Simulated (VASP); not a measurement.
Write the native input for VASP 6.6.1 that does the following.

```yaml
Task: single point
Functional: PBE
Potentials_or_basis: VASP PAW PBE potentials, release 64 (Cs_sv, Pb_d, Cl)
Cutoff: 520 eV
k_mesh: 4 × 4 × 4
Occupations: gaussian, width 0.01 eV
Spin: no spin polarisation
Dipole_correction: no
Further_INCAR_settings: ALGO = Normal; EDIFF = 1e-06; NBANDS = 30
```

The structure of CsPbCl3 lies in POSCAR:

```
CsPbCl3
1.0
    5.9760679935      0.0000000000      0.0000000000
    0.0000000000      5.9760679935      0.0000000000
    0.0000000000      0.0000000000      5.9760679935
Cs Pb Cl
1 1 3
Direct
    0.0000000000      0.0000000000      0.0000000000
    0.5000000000      0.5000000000      0.5000000000
    0.5000000000      0.5000000000      0.0000000000
    0.0000000000      0.5000000000      0.5000000000
    0.5000000000      0.0000000000      0.5000000000
```

The input as run:

INCAR

```
SYSTEM = CsPbCl3
  PREC = Accurate
  ENCUT = 520
  EDIFF = 1E-6
  ISMEAR = 0
  SIGMA = 0.01
  LREAL = .False.
  LASPH = .True.
  NELM = 60
  ALGO = Normal
  ISIF = 2
  LWAVE = .False.
  LCHARG = .False.
  GGA = PE
  NBANDS = 30
```

KPOINTS

```
regular mesh
0
Gamma
  4 4 4
  0 0 0
```

Potentials or basis: VASP PAW PBE potentials, release 64 (Cs_sv, Pb_d, Cl).

Command:

```bash
$ cat potpaw_PBE.64/Cs_sv/POTCAR potpaw_PBE.64/Pb_d/POTCAR potpaw_PBE.64/Cl/POTCAR > POTCAR
$ mpirun -np 1 vasp_std > vasp.out
```

It gave:

```
Pressure               : -2.0 GPa
Band gap on the k mesh : 2.56 eV
```

Caveat: spin-orbit coupling is left out, which moves the levels of the heavy elements.

Wall time 60 s on 1 thread of Intel(R) Xeon(R) Platinum 8488C (Sapphire Rapids), with other jobs on the host, peak memory 0.34 GiB.
